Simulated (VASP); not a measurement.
# BaTiO3 (Pm-3m) in VASP: notebook

Runs on BaTiO3. Level: PBEsol. Tasks: single point.

Everything below comes from runs of VASP 6.6.1. Logs are shortened: lines on timing, memory, paths and dates and some standing lists are left out, and cuts for length are marked.

### Step 1. The cell of the first run

It takes space group Pm-3m (No. 221, cubic). The conventional cell has a = 3.970 Å, b = 3.970 Å, c = 3.970 Å, α = 90.00°, β = 90.00°, γ = 90.00°. Ba (site symmetry m-3m) has 12 O at 2.81 Å and 8 Ti at 3.44 Å within 3.7 Å. Ti (site symmetry m-3m) has 6 O at 1.99 Å within 2.6 Å. Within 2.6 Å of O (site symmetry 4/mmm) lie 2 Ti at 1.99 Å.

### Step 2. Single point, PBEsol

Input file INCAR:

```
PREC = Accurate ; ENCUT = 600
EDIFF = 1E-6 ; ISMEAR = 0
SIGMA = 0.02 ; LREAL = False
LASPH = True ; NELM = 120
ALGO = Normal ; ISIF = 2
LWAVE = False ; LCHARG = False
GGA = PS ; NBANDS = 28
GGA_COMPAT = False
```

Input file KPOINTS:

```
regular mesh
0
Gamma
  8 8 8
```

Input file POSCAR:

```
BaTiO3
1.0
    3.9701864714      0.0000000000      0.0000000000
    0.0000000000      3.9701864714      0.0000000000
    0.0000000000      0.0000000000      3.9701864714
Ba Ti O
1 1 3
Direct
    0.0000000000      0.0000000000      0.0000000000
    0.5000000000      0.5000000000      0.5000000000
    0.5000000000      0.5000000000      0.0000000000
    0.0000000000      0.5000000000      0.5000000000
    0.5000000000      0.0000000000      0.5000000000
```

Potentials or basis: VASP PAW PBE potentials, release 64 (Ba_sv, Ti_sv, O).

The run is started by

```bash
> cat potpaw_PBE.64/Ba_sv/POTCAR potpaw_PBE.64/Ti_sv/POTCAR potpaw_PBE.64/O/POTCAR > POTCAR
> mpirun -np 1 vasp_std > vasp.out
```

OUTCAR:

```text
PREC = Accurate
   ENCUT = 600
   EDIFF = 1E-6
   ISMEAR = 0
   LREAL = False
   LASPH = True
   NELM = 120
   ISIF = 2
   GGA = PS

 ion  position               nearest neighbor table
   1  0.000  0.000  0.000-   3 2.81   4 2.81   5 2.81   4 2.81   5 2.81   3 2.81   4 2.81   4 2.81
                             3 2.81   5 2.81   5 2.81   3 2.81   2 3.44   2 3.44   2 3.44   2 3.44
   2  0.500  0.500  0.500-   3 1.99   4 1.99   5 1.99   3 1.99   5 1.99   4 1.99   1 3.44   1 3.44
                             1 3.44   1 3.44   1 3.44   1 3.44   1 3.44   1 3.44
   3  0.500  0.500  0.000-   2 1.99   2 1.99   1 2.81   1 2.81   1 2.81   1 2.81
   4  0.000  0.500  0.500-   2 1.99   2 1.99   1 2.81   1 2.81   1 2.81   1 2.81
   5  0.500  0.000  0.500-   2 1.99   2 1.99   1 2.81   1 2.81   1 2.81   1 2.81

  LATTYP: Found a simple cubic cell.
 ALAT       =     3.9701864714

  Lattice vectors:

 A1 = (   3.9701864714,   0.0000000000,   0.0000000000)
 A2 = (   0.0000000000,   3.9701864714,   0.0000000000)
 A3 = (   0.0000000000,   0.0000000000,   3.9701864714)

Analysis of symmetry for initial positions (statically):
=====================================================================
 Subroutine PRICEL returns:
 Original cell was already a primitive cell.

 Routine SETGRP: Setting up the symmetry group for a
 simple cubic supercell.

 Subroutine GETGRP returns: Found 48 space group operations
 (whereof 48 operations were pure point group operations)
 out of a pool of 48 trial point group operations.

The static configuration has the point symmetry O_h .

Analysis of symmetry for dynamics (positions and initial velocities):
=====================================================================
 Subroutine PRICEL returns:
 Original cell was already a primitive cell.

 Routine SETGRP: Setting up the symmetry group for a
 simple cubic supercell.

 Subroutine GETGRP returns: Found 48 space group operations
 (whereof 48 operations were pure point group operations)
 out of a pool of 48 trial point group operations.

The dynamic configuration has the point symmetry O_h .

 Subroutine INISYM returns: Found 48 space group operations
 (whereof 48 operations are pure point group operations),
 and found     1 'primitive' translations

----------------------------------------------------------------------------------------

                                     Primitive cell

  volume of cell :      62.5796

  direct lattice vectors                    reciprocal lattice vectors
     3.970186471  0.000000000  0.000000000     0.251877338  0.000000000  0.000000000
     0.000000000  3.970186471  0.000000000     0.000000000  0.251877338  0.000000000
     0.000000000  0.000000000  3.970186471     0.000000000  0.000000000  0.251877338

[... 96 lines left out ...]
   ISYM   =      2    0-nonsym 1-usesym 2-fastsym
   POTIM  = 0.5000    time-step for ionic-motion
   TEBEG  =    0.0;   TEEND  =   0.0 temperature during run
   PSTRESS=    0.0 pullay stress
   NELECT =      40.0000    total number of electrons
   NUPDOWN=      -1.0000    fix difference up-down
   EMIN   =  10.00;   EMAX   =-10.00  energy-range for DOS
   EFERMI =   0.00;   METHOD = LEGACY
   ISMEAR =     0;   SIGMA  =   0.02  broadening in eV -4-tet -1-fermi 0-gaus
   EFERMI_NEDOS =   21; number of points for ismear=-14 and -15
   IALGO  =     38    algorithm
   IMIX   =      4    mixing-type and parameters
     AMIX     =   0.40;   BMIX     =  1.00
     AMIX_MAG =   1.60;   BMIX_MAG =  1.00
  volume/ion in A,a.u.               =      12.52        84.46
  Fermi-wavevector in a.u.,A,eV,Ry     =   1.410210  2.664911 27.057817  1.988693
  Thomas-Fermi vector in A             =   2.532187
   LORBIT       =      0    0 simple, 1 ext, 2 COOP (PROOUT), +10 PAW based schemes
   GGA     = PS    functional components
   LHFCALC =     F    Hartree Fock is set to
   AEXX    =    0.0000 exact exchange contribution
   IVDW    =     0    specifies the selected vdW correction
   LEPSILON=     F    determine dielectric tensor
   LRPA    =     F    only Hartree local field effects (RPA)
 non-spin polarized calculation
 Gauss-broadening in eV      SIGMA  =   0.02
  energy-cutoff  :      600.00
  volume of cell :       62.58
 maximum number of plane-waves:      2176
 NGX is ok and might be reduce to    32
   NGX = 15   NGY = 15   NGZ = 15

 number of electron      39.9999981 magnetization

 Free energy of the ion-electron system (eV)
  ---------------------------------------------------
  ext. energy  EPLUGINS =         0.00000000
  ---------------------------------------------------
  free energy    TOTEN  =       -41.98265310 eV

  energy without entropy =      -41.98265310  energy(sigma->0) =      -41.98265310

 E-fermi :   3.9844     XC(G=0): -11.6462

 val. band max:        3.8790922081   @ k =   0.5000   0.5000   0.5000
 cond. band min:       5.6247385509   @ k =   0.0000   0.0000   0.0000
 fundamental gap:      1.7456463428
 Fermi energy:         3.9844261515

 k-point     1 :       0.0000    0.0000    0.0000
  band No.  band energies     occupation
      1     -52.3873      2.00000
      2     -28.7259      2.00000
      3     -28.7259      2.00000
      4     -28.7259      2.00000
      5     -20.8260      2.00000
      6     -12.9908      2.00000
[... 733 lines left out ...]
     27      12.1428      0.00000
     28      13.0029      0.00000

 [... further k-points ...]

------------------------ aborting loop because EDIFF is reached ----------------------------------------

  FORCE on cell =-STRESS in cart. coord.  units (eV):
  Direction    XX          YY          ZZ          XY          YZ          ZX
  --------------------------------------------------------------------------------------
  -------------------------------------------------------------------------------------
  Total        0.7088348      0.7088348      0.7088348      0.0000000      0.0000000      0.0000000
  in kB       18.1477544     18.1477544     18.1477544      0.0000000      0.0000000      0.0000000
  external PRESSURE =      18.1477544 kB  Pullay stress =       0.0000000 kB

 VOLUME and BASIS-vectors are now :
 -----------------------------------------------------------------------------
  energy-cutoff  :      600.00
  volume of cell :       62.58
      direct lattice vectors                 reciprocal lattice vectors
     3.970186471  0.000000000  0.000000000     0.251877338  0.000000000  0.000000000
     0.000000000  3.970186471  0.000000000     0.000000000  0.251877338  0.000000000
     0.000000000  0.000000000  3.970186471     0.000000000  0.000000000  0.251877338

 POSITION                                       TOTAL-FORCE (eV/Angst)
 -----------------------------------------------------------------------------------
      0.00000      0.00000      0.00000         0.000000      0.000000      0.000000
      1.98509      1.98509      1.98509         0.000000      0.000000      0.000000
      1.98509      1.98509      0.00000         0.000000      0.000000      0.000000
      0.00000      1.98509      1.98509         0.000000      0.000000      0.000000
      1.98509      0.00000      1.98509         0.000000      0.000000      0.000000
 -----------------------------------------------------------------------------------
    total drift:                                0.000000     -0.000000     -0.000000

  FREE ENERGIE OF THE ION-ELECTRON SYSTEM (eV)
  ---------------------------------------------------
  free  energy   TOTEN  =       -41.9826530981 eV

  energy  without entropy=      -41.9826530981  energy(sigma->0) =      -41.98265310
```

Run time: 86 s. Hardware: 1 thread of Intel Xeon (Emerald Rapids), shared host; peak memory 0.23 GiB.

Results:

```
Free energy            : -41.9827 eV
Pressure               : 1.8 GPa
Band gap on the k mesh : 1.75 eV (least direct gap 1.87 eV)
```

Caveat: the PAW data sets were made with another functional, which shifts forces and pressure a little; spin-orbit coupling is left out, which moves the levels of the heavy elements. A k mesh can miss the band edges.

### Step 3. Single point, PBEsol

Input file INCAR:

```
SYSTEM = BaTiO3
PREC = Accurate
ENCUT = 600
EDIFF = 1E-6
ISMEAR = 0
SIGMA = 0.02
LREAL = .FALSE.
LASPH = .TRUE.
NELM = 120
ALGO = Normal
ISIF = 2
LWAVE = .FALSE.
LCHARG = .FALSE.
GGA = PS
NBANDS = 28
GGA_COMPAT = .FALSE.
```

Input file KPOINTS:

```
Automatic mesh
0
G
  8 8 8
  0 0 0
```

POSCAR is that of step 2.

Potentials or basis: VASP PAW PBE potentials, release 64 (Ba_sv, Ti_sv, O).

The run is started by

```bash
> cat potpaw_PBE.64/Ba_sv/POTCAR potpaw_PBE.64/Ti_sv/POTCAR potpaw_PBE.64/O/POTCAR > POTCAR
> mpirun -np 1 vasp_std > vasp.out
```

OUTCAR:

```text
SYSTEM = BaTiO3
   PREC = Accurate
   ENCUT = 600
   EDIFF = 1E-6
   ISMEAR = 0
   LREAL = .FALSE.
   LASPH = .TRUE.
   NELM = 120
   ISIF = 2
   GGA = PS

 ion  position               nearest neighbor table
   1  0.000  0.000  0.000-   3 2.81   4 2.81   5 2.81   4 2.81   5 2.81   3 2.81   4 2.81   4 2.81
                             3 2.81   5 2.81   5 2.81   3 2.81   2 3.44   2 3.44   2 3.44   2 3.44
   2  0.500  0.500  0.500-   3 1.99   4 1.99   5 1.99   3 1.99   5 1.99   4 1.99   1 3.44   1 3.44
                             1 3.44   1 3.44   1 3.44   1 3.44   1 3.44   1 3.44
   3  0.500  0.500  0.000-   2 1.99   2 1.99   1 2.81   1 2.81   1 2.81   1 2.81
   4  0.000  0.500  0.500-   2 1.99   2 1.99   1 2.81   1 2.81   1 2.81   1 2.81
   5  0.500  0.000  0.500-   2 1.99   2 1.99   1 2.81   1 2.81   1 2.81   1 2.81

  LATTYP: Found a simple cubic cell.
 ALAT       =     3.9701864714

  Lattice vectors:

 A1 = (   3.9701864714,   0.0000000000,   0.0000000000)
 A2 = (   0.0000000000,   3.9701864714,   0.0000000000)
 A3 = (   0.0000000000,   0.0000000000,   3.9701864714)

Analysis of symmetry for initial positions (statically):
=====================================================================
 Subroutine PRICEL returns:
 Original cell was already a primitive cell.

 Routine SETGRP: Setting up the symmetry group for a
 simple cubic supercell.

 Subroutine GETGRP returns: Found 48 space group operations
 (whereof 48 operations were pure point group operations)
 out of a pool of 48 trial point group operations.

The static configuration has the point symmetry O_h .

Analysis of symmetry for dynamics (positions and initial velocities):
=====================================================================
 Subroutine PRICEL returns:
 Original cell was already a primitive cell.

 Routine SETGRP: Setting up the symmetry group for a
 simple cubic supercell.

 Subroutine GETGRP returns: Found 48 space group operations
 (whereof 48 operations were pure point group operations)
 out of a pool of 48 trial point group operations.

The dynamic configuration has the point symmetry O_h .

 Subroutine INISYM returns: Found 48 space group operations
 (whereof 48 operations are pure point group operations),
 and found     1 'primitive' translations

----------------------------------------------------------------------------------------

                                     Primitive cell

  volume of cell :      62.5796

  direct lattice vectors                    reciprocal lattice vectors
     3.970186471  0.000000000  0.000000000     0.251877338  0.000000000  0.000000000
     0.000000000  3.970186471  0.000000000     0.000000000  0.251877338  0.000000000
     0.000000000  0.000000000  3.970186471     0.000000000  0.000000000  0.251877338

  length of vectors
     3.970186471  3.970186471  3.970186471     0.251877338  0.251877338  0.251877338

  position of ions in fractional coordinates (direct lattice)
     0.000000000  0.000000000  0.000000000
     0.500000000  0.500000000  0.500000000
     0.500000000  0.500000000  0.000000000
     0.000000000  0.500000000  0.500000000
     0.500000000  0.000000000  0.500000000

[... 31 lines left out ...]

 Found     35 irreducible k-points:

 Following reciprocal coordinates:
            Coordinates               Weight
  0.000000  0.000000  0.000000      1.000000
  0.125000  0.000000  0.000000      6.000000
  0.250000  0.000000  0.000000      6.000000
  0.375000  0.000000  0.000000      6.000000
  0.500000  0.000000  0.000000      3.000000
  0.125000  0.125000  0.000000     12.000000
[... 16 lines left out ...]
  0.375000  0.375000  0.125000     24.000000
  0.500000  0.375000  0.125000     24.000000
 [... further k-points ...]
   k-points           NKPTS =     35   k-points in BZ     NKDIM =     35   number of bands    NBANDS=     28
   number of dos      NEDOS =    301   number of ions     NIONS =      5
   total plane-waves  NPLWV =  32768
   dimension x,y,z NGX =    32 NGY =   32 NGZ =   32
   dimension x,y,z NGXF=    64 NGYF=   64 NGZF=   64
   ions per type =               1   1   3
   NGX,Y,Z   is equivalent  to a cutoff of  13.40, 13.40, 13.40 a.u.
   NGXF,Y,Z  is equivalent  to a cutoff of  26.80, 26.80, 26.80 a.u.
 SYSTEM =  BaTiO3
   PREC   = accura    normal or accurate (medium, high low for compatibility)
   ISTART =      0    job   : 0-new  1-cont  2-samecut
   ICHARG =      2    charge: 1-file 2-atom 10-const
   ISPIN  =      1    spin polarized calculation?
   LNONCOLLINEAR =      F non collinear calculations
   LSORBIT =      F    spin-orbit coupling
   LASPH  =      T    aspherical Exc in radial PAW
   ENCUT  =  600.0 eV  44.10 Ry    6.64 a.u.   7.93  7.93  7.93*2*pi/ulx,y,z
   NELM   =    120;   NELMIN=  2; NELMDL= -5     # of ELM steps
   EDIFF  = 0.1E-05   stopping-criterion for ELM
   LREAL  =      F    real-space projection
   EDIFFG = 0.1E-04   stopping-criterion for IOM
   NSW    =      0    number of steps for IOM
   IBRION =     -1    ionic relax: 0-MD 1-quasi-New 2-CG
   NFREE  =      0    steps in history (QN), initial steepest desc. (CG)
   ISIF   =      2    stress and relaxation
   ISYM   =      2    0-nonsym 1-usesym 2-fastsym
   POTIM  = 0.5000    time-step for ionic-motion
   TEBEG  =    0.0;   TEEND  =   0.0 temperature during run
   PSTRESS=    0.0 pullay stress
   NELECT =      40.0000    total number of electrons
   NUPDOWN=      -1.0000    fix difference up-down
   EMIN   =  10.00;   EMAX   =-10.00  energy-range for DOS
   EFERMI =   0.00;   METHOD = LEGACY
   ISMEAR =     0;   SIGMA  =   0.02  broadening in eV -4-tet -1-fermi 0-gaus
   EFERMI_NEDOS =   21; number of points for ismear=-14 and -15
   IALGO  =     38    algorithm
   IMIX   =      4    mixing-type and parameters
     AMIX     =   0.40;   BMIX     =  1.00
     AMIX_MAG =   1.60;   BMIX_MAG =  1.00
  volume/ion in A,a.u.               =      12.52        84.46
  Fermi-wavevector in a.u.,A,eV,Ry     =   1.410210  2.664911 27.057817  1.988693
  Thomas-Fermi vector in A             =   2.532187
   LORBIT       =      0    0 simple, 1 ext, 2 COOP (PROOUT), +10 PAW based schemes
   GGA     = PS    functional components
   LHFCALC =     F    Hartree Fock is set to
   AEXX    =    0.0000 exact exchange contribution
   IVDW    =     0    specifies the selected vdW correction
   LEPSILON=     F    determine dielectric tensor
   LRPA    =     F    only Hartree local field effects (RPA)
 non-spin polarized calculation
 Gauss-broadening in eV      SIGMA  =   0.02
  energy-cutoff  :      600.00
  volume of cell :       62.58
 maximum number of plane-waves:      2176
 NGX is ok and might be reduce to    32
   NGX = 15   NGY = 15   NGZ = 15

 number of electron      39.9999981 magnetization

 Free energy of the ion-electron system (eV)
  ---------------------------------------------------
  ext. energy  EPLUGINS =         0.00000000
  ---------------------------------------------------
  free energy    TOTEN  =       -41.98265310 eV

  energy without entropy =      -41.98265310  energy(sigma->0) =      -41.98265310

 E-fermi :   3.9844     XC(G=0): -11.6462

 val. band max:        3.8790922081   @ k =   0.5000   0.5000   0.5000
 cond. band min:       5.6247385509   @ k =   0.0000   0.0000   0.0000
 fundamental gap:      1.7456463428
 Fermi energy:         3.9844261515

 k-point     1 :       0.0000    0.0000    0.0000
  band No.  band energies     occupation
      1     -52.3873      2.00000
      2     -28.7259      2.00000
      3     -28.7259      2.00000
      4     -28.7259      2.00000
      5     -20.8260      2.00000
      6     -12.9908      2.00000
[... 733 lines left out ...]
     27      12.1428      0.00000
     28      13.0029      0.00000

 [... further k-points ...]

------------------------ aborting loop because EDIFF is reached ----------------------------------------

  FORCE on cell =-STRESS in cart. coord.  units (eV):
  Direction    XX          YY          ZZ          XY          YZ          ZX
  --------------------------------------------------------------------------------------
  -------------------------------------------------------------------------------------
  Total        0.7088348      0.7088348      0.7088348      0.0000000      0.0000000      0.0000000
  in kB       18.1477544     18.1477544     18.1477544      0.0000000      0.0000000      0.0000000
  external PRESSURE =      18.1477544 kB  Pullay stress =       0.0000000 kB

 VOLUME and BASIS-vectors are now :
 -----------------------------------------------------------------------------
  energy-cutoff  :      600.00
  volume of cell :       62.58
      direct lattice vectors                 reciprocal lattice vectors
     3.970186471  0.000000000  0.000000000     0.251877338  0.000000000  0.000000000
     0.000000000  3.970186471  0.000000000     0.000000000  0.251877338  0.000000000
     0.000000000  0.000000000  3.970186471     0.000000000  0.000000000  0.251877338

 POSITION                                       TOTAL-FORCE (eV/Angst)
 -----------------------------------------------------------------------------------
      0.00000      0.00000      0.00000         0.000000      0.000000      0.000000
      1.98509      1.98509      1.98509         0.000000      0.000000      0.000000
      1.98509      1.98509      0.00000         0.000000      0.000000      0.000000
      0.00000      1.98509      1.98509         0.000000      0.000000      0.000000
      1.98509      0.00000      1.98509         0.000000      0.000000      0.000000
 -----------------------------------------------------------------------------------
    total drift:                                0.000000     -0.000000     -0.000000

  FREE ENERGIE OF THE ION-ELECTRON SYSTEM (eV)
  ---------------------------------------------------
  free  energy   TOTEN  =       -41.9826530981 eV

  energy  without entropy=      -41.9826530981  energy(sigma->0) =      -41.98265310
```

Wall time 86 s (1 thread of Intel Xeon (Emerald Rapids), shared host); peak memory 0.22 GiB.

What came out:

* Free energy: -41.9827 eV
* Pressure: 1.8 GPa
* Band gap on the k mesh: 1.75 eV (least direct gap 1.87 eV)

Caveat: the PAW data sets were made with another functional, which shifts forces and pressure a little; spin-orbit coupling is left out, which moves the levels of the heavy elements. A k mesh can miss the band edges.
